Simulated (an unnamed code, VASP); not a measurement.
# Si5P2: VASP beside the unnamed code

INCAR

```
PREC     = Accurate       # precision mode
ENCUT    = 600            # plane-wave cutoff, eV
EDIFF    = 1E-6           # SCF threshold, eV
ISMEAR   = 0              # smearing method
SIGMA    = 0.01           # smearing width, eV
LREAL    = False          # projectors in reciprocal space
LASPH    = True           # aspherical terms in the spheres
NELM     = 100            # most SCF steps
ALGO     = Normal         # electronic algorithm
ISIF     = 3              # what is computed and relaxed
LWAVE    = False          # write WAVECAR
LCHARG   = False          # write CHGCAR
GGA      = PE             # functional
IBRION   = 2              # ionic algorithm
NSW      = 80             # ionic steps
EDIFFG   = -0.001         # ionic threshold
KPAR     = 4
```

File KPOINTS:

```
regular mesh
0
Gamma
  12 12 1
```

POSCAR

```
Si5P2
1.0
    3.6864522153      0.0000000000      0.0000000000
   -1.8432261076      3.1925612683      0.0000000000
    0.0000000000      0.0000000000     26.4805206594
Si P
10 4
Direct
    0.6666666667      0.3333333333      0.8947912187
    0.3333333333      0.6666666667      0.1052087813
    0.3333333333      0.6666666667      0.0163864336
    0.6666666667      0.3333333333      0.9836135664
    0.6666666667      0.3333333333      0.3337894873
    0.0000000000      0.0000000000      0.4554232675
    0.6666666667      0.3333333333      0.4226176433
    0.3333333333      0.6666666667      0.6662105127
    0.0000000000      0.0000000000      0.5445767325
    0.3333333333      0.6666666667      0.5773823567
    0.0000000000      0.0000000000      0.8585893720
    0.0000000000      0.0000000000      0.1414106280
    0.3333333333      0.6666666667      0.2975403603
    0.6666666667      0.3333333333      0.7024596397
```

Input for the unnamed code:

```yaml
crystal:
  lattice:
    - [3.6864522153, 0.0, 0.0]
    - [-1.8432261076, 3.1925612683, 0.0]
    - [0.0, 0.0, 26.4805206594]
  atoms:
    - { symbol: Si, position: [0.6666666667, 0.3333333333, 0.8947912187] }
    - { symbol: Si, position: [0.3333333333, 0.6666666667, 0.1052087813] }
    - { symbol: Si, position: [0.3333333333, 0.6666666667, 0.0163864336] }
    - { symbol: Si, position: [0.6666666667, 0.3333333333, 0.9836135664] }
    - { symbol: Si, position: [0.6666666667, 0.3333333333, 0.3337894873] }
    - { symbol: Si, position: [0.0, 0.0, 0.4554232675] }
    - { symbol: Si, position: [0.6666666667, 0.3333333333, 0.4226176433] }
    - { symbol: Si, position: [0.3333333333, 0.6666666667, 0.6662105127] }
    - { symbol: Si, position: [0.0, 0.0, 0.5445767325] }
    - { symbol: Si, position: [0.3333333333, 0.6666666667, 0.5773823567] }
    - { symbol: P, position: [0.0, 0.0, 0.858589372] }
    - { symbol: P, position: [0.0, 0.0, 0.141410628] }
    - { symbol: P, position: [0.3333333333, 0.6666666667, 0.2975403603] }
    - { symbol: P, position: [0.6666666667, 0.3333333333, 0.7024596397] }
basis:
  ecutwfc: 420
kpoints:
  mp_grid: { grid: [12, 12, 1] }
hamiltonian:
  xc: pbe
scf:
  occupations: { method: fixed }
output:
  forces: true
  stress: true
  eigenvalues: true
relax:
  adjacent_minimum: "off"
  f_tol: 0.001
  max_steps: 60
  cell: { stress_tol: 0.01 }
```

Alike in both runs: task relaxation of cell and atoms; functional PBE; k mesh 12 × 12 × 1; no spin polarisation.

|  | VASP | unnamed code |
| --- | --- | --- |
| version | VASP 6.6.1 | unnamed code |
| potentials or method | VASP PAW PBE potentials, release 64 (Si, P) | scalar-relativistic, plane waves, PAW |
| plane-wave cutoff (eV) | 600 | 420 |
| occupations | gaussian, width 0.01 eV | fixed |
| valence electrons in the cell | 60 | 60 |

The unnamed code gave:

* gap on the k mesh at the Fermi level, each at its own relaxed structure (eV): 0.65
* relaxed volume (Å³/atom): 22.34
* relaxed length of the cell vector where the two differ most in proportion (Å): 26.575

Problem. Estimate VASP's values.

Solution. gap on the k mesh at the Fermi level, each at its own relaxed structure (eV): 0.65; relaxed volume (Å³/atom): 22.24; relaxed length of the cell vector where the two differ most in proportion (Å): 26.471.

Cost of the runs:

|  | VASP | unnamed code |
| --- | --- | --- |
| wall time | not given | 71 s |
| run on | 4 cores (one MPI rank each) | 3 threads |
| processor | Intel Xeon Platinum 8488C (Sapphire Rapids) | Intel Xeon at 2.5 GHz (Skylake/Cascade Lake) |
| launch command | `mpirun -np 4 vasp_std > vasp.out` | `dft run input.yaml --threads 3 --pin off --max-ram 7680MiB --backend cpu --events-out ev --progress --plain --runs-dir out` |

Each time is that of a single run on a host shared with other jobs, which can slow it. The unnamed code's time covers its whole relaxation, of 5 steps. The unnamed code was a development build.
